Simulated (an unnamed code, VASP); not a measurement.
HfB2 in VASP and in the unnamed code

INCAR

```
SYSTEM = HfB2
PREC = Accurate ; ENCUT = 520
EDIFF = 1E-8 ; ISMEAR = -1
SIGMA = 0.05 ; LREAL = .FALSE.
LASPH = .TRUE. ; NELM = 150
ALGO = Normal ; ISIF = 2
LWAVE = .FALSE. ; LCHARG = .FALSE.
MAGMOM = 0 0 0 0 0 0 0 0 0 ; LORBIT = 11
LSORBIT = .TRUE. ; GGA_COMPAT = .FALSE.
LORBMOM = .TRUE. ; LMAXMIX = 4
GGA = PE ; LEFG = .TRUE.
NBANDS = 29
```

The input KPOINTS:

```
regular mesh
0
G
  17 17 13
  0 0 0
```

The input POSCAR:

```
HfB2
1.0
    3.1400000000      0.0000000000      0.0000000000
   -1.5700000000      2.7193197679      0.0000000000
    0.0000000000      0.0000000000      3.4800000000
Hf B
1 2
Direct
    0.0000000000      0.0000000000      0.0000000000
    0.3333333333      0.6666666667      0.5000000000
    0.6666666667      0.3333333333      0.5000000000
```

Input for the unnamed code:

```yaml
crystal:
  lattice:
    - [3.14, 0.0, 0.0]
    - [-1.57, 2.7193197679, 0.0]
    - [0.0, 0.0, 3.48]
  atoms:
    - { symbol: Hf, position: [0.0, 0.0, 0.0] }
    - { symbol: B, position: [0.3333333333, 0.6666666667, 0.5] }
    - { symbol: B, position: [0.6666666667, 0.3333333333, 0.5] }
kpoints:
  mp_grid: { grid: [17, 17, 13] }
scf:
  occupations: { method: fermi_dirac, width: 0.05 }
hamiltonian:
  xc: pbe
  pseudopotentials: { kind: paw_fr }
output:
  forces: true
  stress: true
  populations: true
  efg:
    quadrupole_moments_barn: { Hf: 3.365, B: 0.04059 }
    contact_densities: true
magnetization:
  noncollinear: true
  spin_orbit: true
```

Alike in both runs: task electric field gradients; functional PBE; k mesh 17 × 17 × 13; occupations fermi-dirac, width 0.05 eV; non-collinear spin, spin-orbit coupling.

|  | VASP | unnamed code |
| --- | --- | --- |
| version | VASP 6.6.1 | unnamed code |
| potentials or method | VASP PAW PBE potentials, release 64 (Hf_pv, B) | plane-wave PAW |
| plane-wave cutoff (eV) | 520 | 420 |
| valence electrons in the cell | 16 | 32 |

The unnamed code gave:

| Item | Value |
| --- | --- |
| pressure (GPa) | 1.0 |
| traceless stress, the component that is largest in VASP (GPa) | -0.32 |
| size of Vzz on the site where it differs most (V/Å²) | 111.6 |

Task: Estimate VASP's values.

Result: Pressure (GPa): 1.0; traceless stress, the component that is largest in VASP (GPa): 0.09; size of Vzz on the site where it differs most (V/Å²): 77.1.

VASP's potentials hold 16 valence electrons a cell and the unnamed code's 32, so a difference there can come from the potentials and not from the codes.

How long it took:

- unnamed code: 9.1 s of wall time on 4 threads of an Intel Xeon 6975P-C (Granite Rapids), started by `dft run input.yaml --threads 4 --pin off --max-ram 10240MiB --backend cpu --events-out ev --progress --plain --runs-dir out`.

Each time is that of a single run on a shared host, so it is rough. A run may also have computed things that aren't shown. The unnamed code was a development build. These times show the scale of the cost.
